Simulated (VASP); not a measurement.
# TiC in VASP: notebook

TiC is run at these levels: PBEsol; tasks: electric field gradients.

All numbers are computed with VASP 6.6.1; they aren't measurements. Logs are shortened: lines on timing, memory, paths and dates and some standing lists are left out, and cuts for length are marked.

**1. The cell of the first run**

It takes space group I4/mmm (No. 139, tetragonal). The conventional cell has a = 2.999 Å, b = 2.999 Å, c = 4.328 Å, α = 90.00°, β = 90.00°, γ = 90.00°. Within 2.8 Å of Ti (site symmetry 4/mmm) lie 6 C at 2.12 to 2.16 Å. C (site symmetry 4/mmm) has 6 Ti at 2.12 to 2.16 Å within 2.8 Å.

**2. Electric field gradients, PBEsol (equal xx and yy strain of -2 %)**

Input file INCAR:

```
ALGO = Normal ; EDIFF = 1E-8
ENCUT = 520 ; GGA = PS
ISIF = 2 ; ISMEAR = -1
LASPH = T ; LCHARG = F
LEFG = T ; LREAL = F
LWAVE = F ; NBANDS = 15
NELM = 60 ; PREC = Accurate
SIGMA = 0.03
```

Input file KPOINTS:

```
k-points
0
Gamma
  14 14 14
```

Input file POSCAR:

```
TiC
1.0
    0.0000000000      2.1207200000      2.1640000000
    2.1207200000      0.0000000000      2.1640000000
    2.1207200000      2.1207200000      0.0000000000
Ti C
1 1
Direct
    0.0000000000      0.0000000000      0.0000000000
    0.5000000000      0.5000000000      0.5000000000
```

Potentials or basis: VASP PAW PBE potentials, release 64 (Ti_sv, C).

Launch:

```
cat potpaw_PBE.64/Ti_sv/POTCAR potpaw_PBE.64/C/POTCAR > POTCAR
mpirun -np 1 vasp_std > vasp.out
```

OUTCAR:

```text
EDIFF = 1E-8
   ENCUT = 520
   GGA = PS
   ISIF = 2
   ISMEAR = -1
   LASPH = T
   LREAL = F
   NELM = 60
   PREC = Accurate

 ion  position               nearest neighbor table
   1  0.000  0.000  0.000-   2 2.12   2 2.12   2 2.12   2 2.12   2 2.16   2 2.16
   2  0.500  0.500  0.500-   1 2.12   1 2.12   1 2.12   1 2.12   1 2.16   1 2.16

  LATTYP: Found a body centered tetragonal cell.
 ALAT       =     2.9991509860
 C/A-ratio  =     1.4430750636

  Lattice vectors:

 A1 = (  -2.1207200000,   0.0000000000,   2.1640000000)
 A2 = (   2.1207200000,   0.0000000000,   2.1640000000)
 A3 = (   0.0000000000,   2.1207200000,  -2.1640000000)

Analysis of symmetry for initial positions (statically):
=====================================================================
 Subroutine PRICEL returns:
 Original cell was already a primitive cell.

 Routine SETGRP: Setting up the symmetry group for a
 body centered tetragonal supercell.

 Subroutine GETGRP returns: Found 16 space group operations
 (whereof 16 operations were pure point group operations)
 out of a pool of 16 trial point group operations.

The static configuration has the point symmetry D_4h.

Analysis of symmetry for dynamics (positions and initial velocities):
=====================================================================
 Subroutine PRICEL returns:
 Original cell was already a primitive cell.

 Routine SETGRP: Setting up the symmetry group for a
 body centered tetragonal supercell.

 Subroutine GETGRP returns: Found 16 space group operations
 (whereof 16 operations were pure point group operations)
 out of a pool of 16 trial point group operations.

The dynamic configuration has the point symmetry D_4h.

 Subroutine INISYM returns: Found 16 space group operations
 (whereof 16 operations are pure point group operations),
 and found     1 'primitive' translations

----------------------------------------------------------------------------------------

                                     Primitive cell

  volume of cell :      19.4650

  direct lattice vectors                    reciprocal lattice vectors
     0.000000000  2.120720000  2.164000000    -0.235768984  0.235768984  0.231053604
     2.120720000  0.000000000  2.164000000     0.235768984 -0.235768984  0.231053604
     2.120720000  2.120720000  0.000000000     0.235768984  0.235768984 -0.231053604

  length of vectors
     3.029909127  3.029909127  2.999150986     0.405659705  0.405659705  0.405659705

  position of ions in fractional coordinates (direct lattice)
     0.000000000  0.000000000  0.000000000
     0.500000000  0.500000000  0.500000000

  ion indices of the primitive-cell ions
   primitive index   ion index
                 1           1
                 2           2

----------------------------------------------------------------------------------------

 KPOINTS: k-points

Automatic generation of k-mesh.
 Grid dimensions read from file:
 generate k-points for:   14   14   14

 Generating k-lattice:

  Cartesian coordinates                     Fractional coordinates (reciprocal lattice)
    -0.016840642  0.016840642  0.016503829     0.071428571  0.000000000  0.000000000
     0.016840642 -0.016840642  0.016503829     0.000000000  0.071428571  0.000000000
     0.016840642  0.016840642 -0.016503829     0.000000000  0.000000000  0.071428571

  Length of vectors
     0.028975693  0.028975693  0.028975693

  Shift w.r.t. Gamma in fractional coordinates (k-lattice)
     0.000000000  0.000000000  0.000000000

 Subroutine IBZKPT returns following result:
 ===========================================

 Found    244 irreducible k-points:

 Following reciprocal coordinates:
            Coordinates               Weight
  0.000000  0.000000  0.000000      1.000000
  0.071429  0.000000  0.000000      8.000000
  0.142857  0.000000  0.000000      8.000000
  0.214286  0.000000  0.000000      8.000000
  0.285714 -0.000000  0.000000      8.000000
  0.357143  0.000000  0.000000      8.000000
[... 16 lines left out ...]
  0.214286  0.142857  0.000000      8.000000
  0.285714  0.142857  0.000000      8.000000
 [... further k-points ...]
   k-points           NKPTS =    244   k-points in BZ     NKDIM =    244   number of bands    NBANDS=     15
   number of dos      NEDOS =    301   number of ions     NIONS =      2
   total plane-waves  NPLWV =  13824
   dimension x,y,z NGX =    24 NGY =   24 NGZ =   24
   dimension x,y,z NGXF=    48 NGYF=   48 NGZF=   48
   ions per type =               1   1
   NGX,Y,Z   is equivalent  to a cutoff of  13.17, 13.17, 13.30 a.u.
   NGXF,Y,Z  is equivalent  to a cutoff of  26.34, 26.34, 26.61 a.u.
 SYSTEM =  unknown system
   PREC   = accura    normal or accurate (medium, high low for compatibility)
   ISTART =      0    job   : 0-new  1-cont  2-samecut
   ICHARG =      2    charge: 1-file 2-atom 10-const
   ISPIN  =      1    spin polarized calculation?
   LNONCOLLINEAR =      F non collinear calculations
   LSORBIT =      F    spin-orbit coupling
   LASPH  =      T    aspherical Exc in radial PAW
   ENCUT  =  520.0 eV  38.22 Ry    6.18 a.u.   5.63  5.63  5.58*2*pi/ulx,y,z
   NELM   =     60;   NELMIN=  2; NELMDL= -5     # of ELM steps
   EDIFF  = 0.1E-07   stopping-criterion for ELM
   LREAL  =      F    real-space projection
   EDIFFG = 0.1E-06   stopping-criterion for IOM
   NSW    =      0    number of steps for IOM
   IBRION =     -1    ionic relax: 0-MD 1-quasi-New 2-CG
   NFREE  =      0    steps in history (QN), initial steepest desc. (CG)
   ISIF   =      2    stress and relaxation
   ISYM   =      2    0-nonsym 1-usesym 2-fastsym
   POTIM  = 0.5000    time-step for ionic-motion
   TEBEG  =    0.0;   TEEND  =   0.0 temperature during run
   PSTRESS=    0.0 pullay stress
   NELECT =      16.0000    total number of electrons
   NUPDOWN=      -1.0000    fix difference up-down
   EMIN   =  10.00;   EMAX   =-10.00  energy-range for DOS
   EFERMI =   0.00;   METHOD = LEGACY
   ISMEAR =    -1;   SIGMA  =   0.03  broadening in eV -4-tet -1-fermi 0-gaus
   EFERMI_NEDOS =   21; number of points for ismear=-14 and -15
   IALGO  =     38    algorithm
   IMIX   =      4    mixing-type and parameters
     AMIX     =   0.40;   BMIX     =  1.00
     AMIX_MAG =   1.60;   BMIX_MAG =  1.00
  volume/ion in A,a.u.               =       9.73        65.68
  Fermi-wavevector in a.u.,A,eV,Ry     =   1.533546  2.897982 31.997689  2.351764
  Thomas-Fermi vector in A             =   2.640598
   LORBIT       =      0    0 simple, 1 ext, 2 COOP (PROOUT), +10 PAW based schemes
   GGA     = PS    functional components
   LHFCALC =     F    Hartree Fock is set to
   AEXX    =    0.0000 exact exchange contribution
   IVDW    =     0    specifies the selected vdW correction
   LEPSILON=     F    determine dielectric tensor
   LRPA    =     F    only Hartree local field effects (RPA)
 non-spin polarized calculation
  energy-cutoff  :      520.00
  volume of cell :       19.46
 maximum number of plane-waves:       540
   NGX = 11   NGY = 11   NGZ = 11

 number of electron      16.0000003 magnetization

 Free energy of the ion-electron system (eV)
  ---------------------------------------------------
  ext. energy  EPLUGINS =         0.00000000
  ---------------------------------------------------
  free energy    TOTEN  =       -19.78979307 eV

  energy without entropy =      -19.78888352  energy(sigma->0) =      -19.78933830

 E-fermi :   9.8080     XC(G=0): -13.0825

 val. band max:        9.7893845807   @ k =   0.5000   0.0000   0.5000
 cond. band min:       9.8095446549   @ k =   0.1429   0.1429   0.0000
 fundamental gap:      0.0201600741
 Fermi energy:         9.8079714100

 k-point     1 :       0.0000    0.0000    0.0000
  band No.  band energies     occupation
      1     -46.3927      2.00000
      2     -22.5121      2.00000
      3     -22.4865      2.00000
      4     -22.4865      2.00000
      5      -2.7539      2.00000
      6      10.3829      0.00000
      7      10.5443      0.00000
      8      10.5443      0.00000
      9      11.5137      0.00000
     10      11.5399      0.00000
     11      11.6020      0.00000
     12      11.6020      0.00000
     13      11.7092      0.00000
     14      20.9414      0.00000
     15      23.9132      0.00000

 k-point     2 :       0.0714    0.0000    0.0000
  band No.  band energies     occupation
      1     -46.3882      2.00000
      2     -22.5311      2.00000
      3     -22.5015      2.00000
      4     -22.4888      2.00000
      5      -2.6310      2.00000
      6       9.9158      0.05346
      7      10.1422      0.00003
      8      10.2617      0.00000
      9      10.8256      0.00000
     10      10.8828      0.00000
     11      11.8742      0.00000
     12      12.7415      0.00000
     13      12.8905      0.00000
     14      21.1417      0.00000
     15      23.9928      0.00000

 k-point     3 :       0.1429    0.0000    0.0000
  band No.  band energies     occupation
      1     -46.3757      2.00000
      2     -22.6121      2.00000
      3     -22.5151      2.00000
      4     -22.4954      2.00000
      5      -2.2728      2.00000
      6       8.8409      2.00000
      7       9.2238      2.00000
      8       9.3166      2.00000
      9      10.9955      0.00000
     10      11.0448      0.00000
     11      12.2622      0.00000
     12      14.0124      0.00000
     13      14.1910      0.00000
     14      21.5756      0.00000
     15      24.0933      0.00000
[... 343 lines left out ...]
 k-point    23 :       0.2143    0.1429    0.0000
  band No.  band energies     occupation
      1     -46.3578      2.00000
      2     -22.6887      2.00000
      3     -22.5385      2.00000
      4     -22.5384      2.00000
      5      -1.8028      2.00000
      6       7.2819      2.00000
      7       8.9828      2.00000
      8       9.4076      2.00000
      9      10.2193      0.00000
     10      11.9398      0.00000
     11      13.1146      0.00000
     12      13.5878      0.00000
     13      15.6260      0.00000
     14      22.3914      0.00000
     15      24.4447      0.00000

 k-point    24 :       0.2857    0.1429    0.0000
  band No.  band energies     occupation
      1     -46.3403      2.00000
      2     -22.7907      2.00000
      3     -22.5582      2.00000
      4     -22.5529      2.00000
      5      -1.2664      2.00000
      6       6.5341      2.00000
      7       8.1136      2.00000
      8       8.7420      2.00000
      9      10.6771      0.00000
     10      12.2337      0.00000
     11      13.3299      0.00000
     12      14.5924      0.00000
     13      16.5161      0.00000
     14      22.3581      0.00000
     15      24.5560      0.00000

 [... further k-points ...]

------------------------ aborting loop because EDIFF is reached ----------------------------------------

  FORCE on cell =-STRESS in cart. coord.  units (eV):
  Direction    XX          YY          ZZ          XY          YZ          ZX
  --------------------------------------------------------------------------------------
  -------------------------------------------------------------------------------------
  Total        0.9658767      0.9658767     -0.1329381      0.0000000      0.0000000      0.0000000
  in kB       79.5020588     79.5020588    -10.9422360      0.0000000      0.0000000      0.0000000
  external PRESSURE =      49.3539605 kB  Pullay stress =       0.0000000 kB

 VOLUME and BASIS-vectors are now :
 -----------------------------------------------------------------------------
  energy-cutoff  :      520.00
  volume of cell :       19.46
      direct lattice vectors                 reciprocal lattice vectors
     0.000000000  2.120720000  2.164000000    -0.235768984  0.235768984  0.231053604
     2.120720000  0.000000000  2.164000000     0.235768984 -0.235768984  0.231053604
     2.120720000  2.120720000  0.000000000     0.235768984  0.235768984 -0.231053604

 POSITION                                       TOTAL-FORCE (eV/Angst)
 -----------------------------------------------------------------------------------
      0.00000      0.00000      0.00000        -0.000000      0.000000     -0.000000
      2.12072      2.12072      2.16400         0.000000     -0.000000      0.000000
 -----------------------------------------------------------------------------------
    total drift:                                0.000000     -0.000000     -0.000000

  FREE ENERGIE OF THE ION-ELECTRON SYSTEM (eV)
  ---------------------------------------------------
  free  energy   TOTEN  =       -19.7897930727 eV

  energy  without entropy=      -19.7888835203  energy(sigma->0) =      -19.78933830

 Electric field gradients (V/A^2)
---------------------------------------------------------------------
 ion       V_xx      V_yy      V_zz      V_xy      V_xz      V_yz
---------------------------------------------------------------------
   1      -8.150    -8.150    16.300     0.001     0.001     0.001
   2      -1.204    -1.204     2.409    -0.000    -0.000    -0.000
---------------------------------------------------------------------

 Electric field gradients after diagonalization (V/A^2)
 (convention: |V_zz| > |V_xx| > |V_yy|)
----------------------------------------------------------------------
 ion       V_xx      V_yy      V_zz     asymmetry (V_yy - V_xx)/ V_zz
----------------------------------------------------------------------
   1      -8.151    -8.148    16.300       0.000
   2      -1.204    -1.204     2.409       0.000
----------------------------------------------------------------------

           NMR quadrupolar parameters

 Cq : quadrupolar parameter    Cq=e*Q*V_zz/h
 eta: asymmetry parameters     (V_yy - V_xx)/ V_zz
 Q  : nuclear electric quadrupole moment in mb (millibarn)
----------------------------------------------------------------------
 ion       Cq(MHz)       eta       Q (mb)
----------------------------------------------------------------------
   1       0.039       0.000       1.000
   2       0.006       0.000       1.000
----------------------------------------------------------------------
```

Run time: 62 s. Hardware: 1 thread of Intel Xeon Platinum 8259CL at 2.50GHz (Skylake/Cascade Lake), shared host; peak memory 0.19 GiB.

Results:

| Quantity | Value |
| --- | --- |
| Free energy | -19.7898 eV |
| Pressure | 4.9 GPa |
| Band gap on the k mesh | zero (bands 8 and 9 overlap by 1.20 eV) |
| Largest electric field gradient by atom | Ti +16.3; C +2.4 V/Å² |

Levels at points of the mesh, in eV from the Fermi level:
```tsv
k point	band 6	band 7	band 8	band 9	band 10	band 11
(0.00, 0.00, 0.00)	0.57	0.74	0.74	1.71	1.73	1.79
(0.50, 0.00, 0.00)	-6.07	-3.06	-3.02	3.05	3.14	4.37
(0.50, 0.50, 0.00)	-3.61	-1.78	0.12	0.12	2.90	3.73
(0.50, 0.00, 0.50)	-3.38	-1.81	-0.04	-0.02	2.90	3.68
```

Electric field gradients, principal values (V/Å²):
| atom | least | middle | greatest (by size) |
| --- | --- | --- | --- |
| 1 Ti | -8.148 | -8.151 | 16.300 |
| 2 C | -1.204 | -1.204 | 2.409 |

Caveat: the cell differs from its parent crystal (equal xx and yy strain of -2 %); the stress differs along the axes, from -1 to 8 GPa; without QUAD_EFG the Cq values of the log hold for a quadrupole moment of 1 mb, not for the nuclei; the PAW data sets were made with another functional, which shifts forces and pressure a little.

(Continued in part 2 of 4.)

The gap in the log of VASP goes by the Fermi energy; the results here count the filled bands.